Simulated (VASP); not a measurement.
# GaP (R-3m) in VASP: notebook

The runs below take GaP through single point, with PBE.

Everything below comes from runs of VASP 6.6.1. Logs are shortened: lines on timing, memory, paths and dates and some standing lists are left out, and cuts for length are marked.

## (1) The cell of the first run

Symmetry: R-3m, No. 166, trigonal system. Conventional cell: a = 3.714 Å, b = 3.714 Å, c = 18.580 Å, α = 90.00°, β = 90.00°, γ = 120.00°. Ga (site symmetry 3m) has 3 P at 2.30 Å and 1 Ga at 2.37 Å within 3.0 Å. P (site symmetry 3m) has 1 P at 2.15 Å and 3 Ga at 2.30 Å within 2.9 Å.

## (2) Single point, PBE (18.50 Å³/atom)

File INCAR:

```
SYSTEM = GaP
ALGO = Normal ; EDIFF = 1E-7
ENCUT = 520 ; GGA = PE
ISIF = 2 ; ISMEAR = 0
LASPH = .TRUE. ; LCHARG = .FALSE.
LREAL = .FALSE. ; LWAVE = .FALSE.
NBANDS = 26 ; NELM = 60
PREC = Accurate ; SIGMA = 0.02
```

File KPOINTS:

```
k-points
0
G
  9 9 9
  0 0 0
```

File POSCAR:

```
GaP
1.0
    1.8572284726      1.0722713586      6.1931946984
   -1.8572284726      1.0722713586      6.1931946984
    0.0000000000     -2.1445427172      6.1931946984
Ga P
2 2
Direct
    0.4362104686      0.4362104686      0.4362104686
    0.5637895314      0.5637895314      0.5637895314
    0.0579679984      0.0579679984      0.0579679984
    0.9420320016      0.9420320016      0.9420320016
```

Potentials or basis: VASP PAW PBE potentials, release 64 (Ga_d, P).

Run with:

```
$ cat potpaw_PBE.64/Ga_d/POTCAR potpaw_PBE.64/P/POTCAR > POTCAR
$ mpirun -np 1 vasp_std > vasp.out
```

OUTCAR:

```text
SYSTEM = GaP
   EDIFF = 1E-7
   ENCUT = 520
   GGA = PE
   ISIF = 2
   ISMEAR = 0
   LASPH = .TRUE.
   LREAL = .FALSE.
   NELM = 60
   PREC = Accurate

 ion  position               nearest neighbor table
   1  0.436  0.436  0.436-   3 2.30   3 2.30   3 2.30   2 2.37
   2  0.564  0.564  0.564-   4 2.30   4 2.30   4 2.30   1 2.37
   3  0.058  0.058  0.058-   4 2.15   1 2.30   1 2.30   1 2.30
   4  0.942  0.942  0.942-   3 2.15   2 2.30   2 2.30   2 2.30

  LATTYP: Found a trigonal (rhomboedric) cell.
 ALAT       =     6.5539853554
 COS(alpha) =     0.8393984514

  Lattice vectors:

 A1 = (   1.8572284726,   1.0722713586,   6.1931946984)
 A2 = (  -1.8572284726,   1.0722713586,   6.1931946984)
 A3 = (   0.0000000000,  -2.1445427172,   6.1931946984)

Analysis of symmetry for initial positions (statically):
=====================================================================
 Subroutine PRICEL returns:
 Original cell was already a primitive cell.

 Routine SETGRP: Setting up the symmetry group for a
 trigonal (rhombohedral) supercell.

 Subroutine GETGRP returns: Found 12 space group operations
 (whereof 12 operations were pure point group operations)
 out of a pool of 12 trial point group operations.

The static configuration has the point symmetry D_3d.

Analysis of symmetry for dynamics (positions and initial velocities):
=====================================================================
 Subroutine PRICEL returns:
 Original cell was already a primitive cell.

 Routine SETGRP: Setting up the symmetry group for a
 trigonal (rhombohedral) supercell.

 Subroutine GETGRP returns: Found 12 space group operations
 (whereof 12 operations were pure point group operations)
 out of a pool of 12 trial point group operations.

The dynamic configuration has the point symmetry D_3d.

 Subroutine INISYM returns: Found 12 space group operations
 (whereof 12 operations are pure point group operations),
 and found     1 'primitive' translations

----------------------------------------------------------------------------------------

                                     Primitive cell

  volume of cell :      74.0007

  direct lattice vectors                    reciprocal lattice vectors
[... 83 lines left out ...]
   ISTART =      0    job   : 0-new  1-cont  2-samecut
   ICHARG =      2    charge: 1-file 2-atom 10-const
   ISPIN  =      1    spin polarized calculation?
   LNONCOLLINEAR =      F non collinear calculations
   LSORBIT =      F    spin-orbit coupling
   LASPH  =      T    aspherical Exc in radial PAW
   ENCUT  =  520.0 eV  38.22 Ry    6.18 a.u.  12.19 12.19 12.19*2*pi/ulx,y,z
   NELM   =     60;   NELMIN=  2; NELMDL= -5     # of ELM steps
   EDIFF  = 0.1E-06   stopping-criterion for ELM
   LREAL  =      F    real-space projection
   EDIFFG = 0.1E-05   stopping-criterion for IOM
   NSW    =      0    number of steps for IOM
   IBRION =     -1    ionic relax: 0-MD 1-quasi-New 2-CG
   NFREE  =      0    steps in history (QN), initial steepest desc. (CG)
   ISIF   =      2    stress and relaxation
   ISYM   =      2    0-nonsym 1-usesym 2-fastsym
   POTIM  = 0.5000    time-step for ionic-motion
   TEBEG  =    0.0;   TEEND  =   0.0 temperature during run
   PSTRESS=    0.0 pullay stress
   NELECT =      36.0000    total number of electrons
   NUPDOWN=      -1.0000    fix difference up-down
   EMIN   =  10.00;   EMAX   =-10.00  energy-range for DOS
   EFERMI =   0.00;   METHOD = LEGACY
   ISMEAR =     0;   SIGMA  =   0.02  broadening in eV -4-tet -1-fermi 0-gaus
   EFERMI_NEDOS =   21; number of points for ismear=-14 and -15
   IALGO  =     38    algorithm
   IMIX   =      4    mixing-type and parameters
     AMIX     =   0.40;   BMIX     =  1.00
     AMIX_MAG =   1.60;   BMIX_MAG =  1.00
  volume/ion in A,a.u.               =      18.50       124.85
  Fermi-wavevector in a.u.,A,eV,Ry     =   1.287549  2.433114 22.555488  1.657782
  Thomas-Fermi vector in A             =   2.419556
   LORBIT       =      0    0 simple, 1 ext, 2 COOP (PROOUT), +10 PAW based schemes
   GGA     = PE    functional components
   LHFCALC =     F    Hartree Fock is set to
   AEXX    =    0.0000 exact exchange contribution
   IVDW    =     0    specifies the selected vdW correction
   LEPSILON=     F    determine dielectric tensor
   LRPA    =     F    only Hartree local field effects (RPA)
 non-spin polarized calculation
 Gauss-broadening in eV      SIGMA  =   0.02
  energy-cutoff  :      520.00
  volume of cell :       74.00
 maximum number of plane-waves:      2009
 NGX is ok and might be reduce to    50

 number of electron      35.9999995 magnetization

 Free energy of the ion-electron system (eV)
  ---------------------------------------------------
  ext. energy  EPLUGINS =         0.00000000
  ---------------------------------------------------
  free energy    TOTEN  =       -17.40697077 eV

  energy without entropy =      -17.40697077  energy(sigma->0) =      -17.40697077

 E-fermi :   6.0906     XC(G=0): -10.2608

 val. band max:        5.9658595922   @ k =   0.0000   0.0000   0.0000
 cond. band min:       6.6999998343   @ k =  -0.4444  -0.4444   0.1111
 fundamental gap:      0.7341402421
 Fermi energy:         6.0905675587

 k-point     1 :       0.0000    0.0000    0.0000
  band No.  band energies     occupation
      1      -9.1155      2.00000
      2      -8.9297      2.00000
      3      -8.9297      2.00000
      4      -8.9046      2.00000
      5      -8.9046      2.00000
      6      -8.8302      2.00000
[... 685 lines left out ...]
     25      15.3854      0.00000
     26      16.0129      0.00000

 [... further k-points ...]
[... 5 lines left out ...]
  --------------------------------------------------------------------------------------
  -------------------------------------------------------------------------------------
  Total        5.4712470      5.4712470      5.4385893      0.0000000      0.0000000      0.0000000
  in kB      118.4570422    118.4570422    117.7499749      0.0000000      0.0000000      0.0000000
  external PRESSURE =     118.2213531 kB  Pullay stress =       0.0000000 kB

 VOLUME and BASIS-vectors are now :
 -----------------------------------------------------------------------------
  energy-cutoff  :      520.00
  volume of cell :       74.00
      direct lattice vectors                 reciprocal lattice vectors
     1.857228473  1.072271359  6.193194698     0.269218358  0.155433292  0.053822518
    -1.857228473  1.072271359  6.193194698    -0.269218358  0.155433292  0.053822518
     0.000000000 -2.144542717  6.193194698     0.000000000 -0.310866583  0.053822518

 POSITION                                       TOTAL-FORCE (eV/Angst)
 -----------------------------------------------------------------------------------
      0.00000      0.00000      8.10461         0.000000      0.000000     -0.013514
      0.00000      0.00000     10.47498         0.000000      0.000000      0.013514
      0.00000      0.00000      1.07702         0.000000      0.000000     -0.034357
      0.00000      0.00000     17.50256         0.000000     -0.000000      0.034357
 -----------------------------------------------------------------------------------
    total drift:                               -0.000000      0.000000      0.000000

  FREE ENERGIE OF THE ION-ELECTRON SYSTEM (eV)
  ---------------------------------------------------
  free  energy   TOTEN  =       -17.4069707744 eV

  energy  without entropy=      -17.4069707744  energy(sigma->0) =      -17.40697077
```

OSZICAR:

```text
N       E                     dE             d eps       ncg     rms          rms(c)
DAV:   1     0.236526016960E+03    0.23653E+03   -0.17146E+04  4526   0.210E+03
DAV:   2     0.978155550060E+01   -0.22674E+03   -0.21793E+03  4772   0.443E+02
DAV:   3    -0.168971201695E+02   -0.26679E+02   -0.26222E+02  5446   0.121E+02
DAV:   4    -0.177422039170E+02   -0.84508E+00   -0.84206E+00  5312   0.219E+01
DAV:   5    -0.177641713520E+02   -0.21967E-01   -0.21945E-01  5952   0.331E+00    0.732E+00
DAV:   6    -0.174716460347E+02    0.29253E+00   -0.38518E-01  6256   0.103E+01    0.446E+00
DAV:   7    -0.174060073112E+02    0.65639E-01   -0.32733E-01  5168   0.343E+00    0.994E-01
DAV:   8    -0.174064965766E+02   -0.48927E-03   -0.39610E-02  5284   0.231E+00    0.369E-01
DAV:   9    -0.174068240975E+02   -0.32752E-03   -0.47579E-03  5468   0.674E-01    0.122E-01
DAV:  10    -0.174068525072E+02   -0.28410E-04   -0.57009E-04  5842   0.169E-01    0.425E-02
DAV:  11    -0.174069619666E+02   -0.10946E-03   -0.10970E-04  4796   0.778E-02    0.168E-02
DAV:  12    -0.174069701898E+02   -0.82232E-05   -0.13778E-05  5796   0.280E-02    0.119E-02
DAV:  13    -0.174069707265E+02   -0.53666E-06   -0.16750E-06  4860   0.980E-03    0.125E-03
DAV:  14    -0.174069707744E+02   -0.47953E-07   -0.19046E-07  4836   0.424E-03
   1 F= -.17406971E+02 E0= -.17406971E+02  d E =-.403000E-21
```

stdout:

```text
POSCAR found type information on POSCAR GaP
 POSCAR found :  2 types and       4 ions
 scaLAPACK will be used
 LDA part: xc-table for (Slater+PW92), standard interpolation
 POSCAR, INCAR and KPOINTS ok, starting setup
 FFT: planning ... GRIDC
 FFT: planning ... GRID_SOFT
 FFT: planning ... GRID
 WAVECAR not read
 entering main loop
```

Wall time 4.2 min (1 thread of Intel Xeon 6975P-C (Granite Rapids), shared host); peak memory 0.41 GiB.

Results:

```yaml
Free_energy: -17.4070 eV
Pressure: 11.8 GPa
Largest_force: 0.034 eV/Å
Band_gap_on_the_k_mesh: 0.73 eV (least direct gap 1.47 eV)
```

Forces in eV/Å, atoms in the order of the input:
```
Ga   0.000  0.000 -0.014
Ga   0.000  0.000  0.014
P    0.000  0.000 -0.034
P    0.000  0.000  0.034
```

Caveat: the cell stands under pressure; semilocal functionals underestimate gaps, and a narrow one can read as zero.

## (3) Single point, PBE (19.13 Å³/atom)

This run uses another cell than the first one, of 19.13 Å³/atom.

File INCAR:

```
SYSTEM = GaP
PREC = Accurate
ENCUT = 520
EDIFF = 1E-7
ISMEAR = 0
SIGMA = 0.02
LREAL = .False.
LASPH = .True.
NELM = 100
ALGO = Normal
ISIF = 2
LWAVE = .False.
LCHARG = .False.
GGA = PE
NBANDS = 26
```

File KPOINTS:

```
Automatic mesh
0
Gamma
  9 9 9
  0 0 0
```

File POSCAR:

```
GaP
1.0
    1.8790964695      1.0848968525      6.2561329082
   -1.8790964695      1.0848968525      6.2561329082
    0.0000000000     -2.1697937051      6.2561329082
Ga P
2 2
Direct
    0.4360606504      0.4360606504      0.4360606504
    0.5639393496      0.5639393496      0.5639393496
    0.0578620776      0.0578620776      0.0578620776
    0.9421379224      0.9421379224      0.9421379224
```

Potentials or basis: VASP PAW PBE potentials, release 64 (Ga_d, P).

Run with:

```
$ cat potpaw_PBE.64/Ga_d/POTCAR potpaw_PBE.64/P/POTCAR > POTCAR
$ mpirun -np 1 vasp_std > vasp.out
```

It took 4.2 min on 1 thread of Intel Xeon 6975P-C (Granite Rapids), shared host; peak memory 0.41 GiB.

The run converged. Its results:

- Free energy: -17.5632 eV
- Pressure: 8.1 GPa
- Largest force: 0.032 eV/Å
- Band gap on the k mesh: 0.80 eV (least direct gap 1.38 eV)

Forces in eV/Å, atoms in the order of the input:
```
Ga   0.000  0.000 -0.010
Ga   0.000  0.000  0.010
P    0.000  0.000 -0.032
P    0.000  0.000  0.032
```

Levels at points of the mesh, in eV from the valence-band top:
```
           k point  band 14  band 15  band 16  band 17  band 18  band 19  band 20  band 21  band 22  band 23
(0.00, 0.00, 0.00)    -1.90    -1.90    -0.27     0.00     0.00     1.38     2.13     2.89     3.69     3.69
```

Caveat: the cell stands under pressure; semilocal functionals underestimate gaps, and a narrow one can read as zero. A k mesh can miss the band edges.

## (4) Single point, PBE (19.76 Å³/atom)

This run uses another cell than the first one, of 19.76 Å³/atom.

File INCAR:

```
PREC     = Accurate       # precision mode
ENCUT    = 520            # plane-wave cutoff, eV
EDIFF    = 1E-7           # SCF threshold, eV
ISMEAR   = 0              # smearing method
SIGMA    = 0.02           # smearing width, eV
LREAL    = F              # projectors in reciprocal space
LASPH    = T              # aspherical terms in the spheres
NELM     = 100            # most SCF steps
ALGO     = Normal         # electronic algorithm
ISIF     = 2              # what is computed and relaxed
LWAVE    = F              # write WAVECAR
LCHARG   = T              # write CHGCAR
GGA      = PE             # functional
LELF     = T              # ELF
LVHAR    = T            
NBANDS   = 26             # bands
```

File KPOINTS:

```
regular mesh
0
Gamma
  9 9 9
```

File POSCAR:

```
GaP
1.0
    1.9005998870      1.0973118564      6.3169753580
   -1.9005998870      1.0973118564      6.3169753580
    0.0000000000     -2.1946237128      6.3169753580
Ga P
2 2
Direct
    0.4358986280      0.4358986280      0.4358986280
    0.5641013720      0.5641013720      0.5641013720
    0.0577687414      0.0577687414      0.0577687414
    0.9422312586      0.9422312586      0.9422312586
```

Run with:

```
$ cat potpaw_PBE.64/Ga_d/POTCAR potpaw_PBE.64/P/POTCAR > POTCAR
$ mpirun -np 1 vasp_std > vasp.out
```

It took 3.6 min on 1 thread of Intel Xeon 6975P-C (Granite Rapids), shared host; peak memory 0.42 GiB.

It converged, with:

- Free energy: -17.6651 eV
- Pressure: 4.9 GPa
- Largest force: 0.040 eV/Å
- Band gap on the k mesh: 0.85 eV (least direct gap 1.30 eV)

Forces in eV/Å, atoms in the order of the input:
```
Ga   0.000  0.000 -0.003
Ga   0.000  0.000  0.003
P    0.000  0.000 -0.040
P    0.000  0.000  0.040
```

Stress tensor (GPa, compression positive):
```
4.94 0.00 0.00
0.00 4.94 0.00
0.00 0.00 4.84
```

Levels at points of the mesh, in eV from the valence-band top:
```tsv
k point	band 16	band 17	band 18	band 19	band 20	band 21
(0.00, 0.00, 0.00)	-0.25	0.00	0.00	1.30	1.95	2.80
```

Caveat: the cell stands under pressure.

## (5) Single point, PBE (20.39 Å³/atom)

This run uses another cell than the first one, of 20.39 Å³/atom.

File INCAR:

```
SYSTEM = GaP
ALGO = Normal ; EDIFF = 1E-6
ENCUT = 520 ; GGA = PE
ISIF = 2 ; ISMEAR = 0
LASPH = .TRUE. ; LCHARG = .FALSE.
LREAL = .FALSE. ; LWAVE = .FALSE.
NBANDS = 26 ; NELM = 60
PREC = Accurate ; SIGMA = 0.02
```

File KPOINTS:

```
k-points
0
G
  9 9 9
  0 0 0
```

File POSCAR:

```
GaP
1.0
    1.9216376292      1.1094580025      6.3766337396
   -1.9216376292      1.1094580025      6.3766337396
    0.0000000000     -2.2189160051      6.3766337396
Ga P
2 2
Direct
    0.4357434198      0.4357434198      0.4357434198
    0.5642565802      0.5642565802      0.5642565802
    0.0576458610      0.0576458610      0.0576458610
    0.9423541390      0.9423541390      0.9423541390
```

Run with:

```
$ cat potpaw_PBE.64/Ga_d/POTCAR potpaw_PBE.64/P/POTCAR > POTCAR
$ mpirun -np 1 vasp_std > vasp.out
```

Wall time 3.1 min (1 thread of Intel Xeon 6975P-C (Granite Rapids), shared host); peak memory 0.42 GiB.

It converged, with:

```yaml
Free_energy: -17.7212 eV
Pressure: 2.2 GPa
Largest_force: 0.040 eV/Å
Band_gap_on_the_k_mesh: 0.90 eV (least direct gap 1.22 eV)
```

Forces in eV/Å, atoms in the order of the input:
```
Ga   0.000  0.000 -0.001
Ga   0.000  0.000  0.001
P    0.000  0.000 -0.040
P    0.000  0.000  0.040
```

Stress tensor (GPa, compression positive):
```
2.26 0.00 0.00
0.00 2.26 0.00
0.00 0.00 2.16
```

Levels at points of the mesh, in eV from the valence-band top:
| k point | band 14 | band 15 | band 16 | band 17 | band 18 | band 19 | band 20 | band 21 | band 22 | band 23 |
| --- | --- | --- | --- | --- | --- | --- | --- | --- | --- | --- |
| (0.00, 0.00, 0.00) | -1.81 | -1.81 | -0.25 | 0.00 | 0.00 | 1.22 | 1.73 | 2.76 | 3.68 | 3.68 |

A k mesh can miss the band edges.

## (6) Single point, PBE

This run uses another cell than the first one, of 21.02 Å³/atom.

File INCAR:

```
SYSTEM = GaP
PREC     = Accurate       ! precision mode
ENCUT    = 520            ! plane-wave cutoff, eV
EDIFF    = 1E-6           ! SCF threshold, eV
ISMEAR   = 0              ! smearing method
SIGMA    = 0.02           ! smearing width, eV
LREAL    = .FALSE.        ! projectors in reciprocal space
LASPH    = .TRUE.         ! aspherical terms in the spheres
NELM     = 100            ! most SCF steps
ALGO     = Normal         ! electronic algorithm
ISIF     = 2              ! what is computed and relaxed
LWAVE    = .FALSE.        ! write WAVECAR
LCHARG   = .TRUE.         ! write CHGCAR
GGA      = PE             ! functional
LELF     = .TRUE.         ! ELF
LVHAR    = .TRUE.       
NBANDS   = 26             ! bands
```

File KPOINTS:

```
regular mesh
0
G
  9 9 9
  0 0 0
```

File POSCAR:

```
GaP
1.0
    1.9423064044      1.1213911254      6.4346842810
   -1.9423064044      1.1213911254      6.4346842810
    0.0000000000     -2.2427822508      6.4346842810
Ga P
2 2
Direct
    0.4355819192      0.4355819192      0.4355819192
    0.5644180808      0.5644180808      0.5644180808
    0.0575098537      0.0575098537      0.0575098537
    0.9424901463      0.9424901463      0.9424901463
```

Potentials or basis: VASP PAW PBE potentials, release 64 (Ga_d, P).

Run with:

```
$ cat potpaw_PBE.64/Ga_d/POTCAR potpaw_PBE.64/P/POTCAR > POTCAR
$ mpirun -np 1 vasp_std > vasp.out
```

Run time: 4.5 min. Hardware: 1 thread of Intel Xeon 6975P-C (Granite Rapids), shared host; peak memory 0.48 GiB.

The run converged. Its results:

```
Free energy            : -17.7384 eV
Pressure               : 0.0 GPa
Largest force          : 0.038 eV/Å
Band gap on the k mesh : 0.93 eV (least direct gap 1.14 eV)
```

Forces in eV/Å, atoms in the order of the input:
```
Ga   0.000  0.000 -0.001
Ga   0.000  0.000  0.001
P    0.000  0.000 -0.038
P    0.000  0.000  0.038
```

Stress tensor (GPa, compression positive):
```
 0.00  0.00  0.00
 0.00  0.00  0.00
 0.00  0.00 -0.09
```

Levels at points of the mesh, in eV from the valence-band top:
| k point | band 14 | band 15 | band 16 | band 17 | band 18 | band 19 | band 20 | band 21 | band 22 | band 23 |
| --- | --- | --- | --- | --- | --- | --- | --- | --- | --- | --- |
| (0.00, 0.00, 0.00) | -1.78 | -1.78 | -0.26 | 0.00 | 0.00 | 1.16 | 1.49 | 2.74 | 3.67 | 3.67 |

## (7) Summary

| cell | gap on the mesh (eV) | pressure (GPa) | largest force (eV/Å) |
| --- | --- | --- | --- |
| a = 6.554 Å, angles 32.9°, 4 atoms, atomic positions A | 0.73 | 11.8 | 0.03 |
| a = 6.622 Å, angles 33.0°, 4 atoms, atomic positions B | 0.80 | 8.1 | 0.03 |
| a = 6.687 Å, angles 33.0°, 4 atoms, atomic positions C | 0.85 | 4.9 | 0.04 |
| a = 6.752 Å, angles 33.1°, 4 atoms, atomic positions D | 0.90 | 2.2 | 0.04 |
| a = 6.814 Å, angles 33.1°, 4 atoms, atomic positions E | 0.93 | 0.0 | 0.04 |

Alike in all rows: task single point; level PBE; potentials or basis VASP PAW PBE potentials, release 64 (Ga_d, P); no spin polarisation; k mesh 9 × 9 × 9; cutoff (eV) 520; smearing gaussian 0.02 eV.

Caveats: the cell stands under pressure (at least some runs); semilocal functionals underestimate gaps, and a narrow one can read as zero (at least some runs).

Total energies depend on the potentials used, so only differences within one code and one set of settings carry meaning.
